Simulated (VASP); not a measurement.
Ti18H (a cell with a defect), 19 atoms in the cell. The cell holds a defect, 19 atoms: a = 6.805 Å, b = 6.805 Å, c = 6.805 Å, α = 79.48°, β = 79.48°, γ = 79.48°.  This cell differs from its parent crystal: with an interstitial atom.

* Program: VASP 6.6.1
* Task: relaxation of the atoms
* Functional: PBEsol
* Potentials or basis: VASP PAW PBE potentials, release 64 (Ti_sv, H)
* Cutoff: 520 eV
* k mesh: 4 × 4 × 4, shifted
* Occupations: gaussian, width 0.1 eV
* Spin: no spin polarisation
* Dipole correction: no
* Further INCAR settings: LREAL = Auto; ALGO = Normal; EDIFF = 1e-06; IBRION = 2; EDIFFG = -0.02; NSW = 80

Potentials or basis: VASP PAW PBE potentials, release 64 (Ti_sv, H).

Command:

```console
$ cat potpaw_PBE.64/Ti_sv/POTCAR potpaw_PBE.64/H/POTCAR > POTCAR
$ mpirun -np 8 vasp_std > vasp.out
```

Hardware: 8 MPI ranks on Intel(R) Xeon(R) 6975P-C (Granite Rapids), on a shared host.

**Question.** Estimate the wall time of this run.

**Answer.** Run time: 32 min on 8 MPI ranks on Intel(R) Xeon(R) 6975P-C (Granite Rapids), on a shared host, peak memory 0.95 GiB a rank. Counts: scf iterations 159, k points 32, ion steps 16.
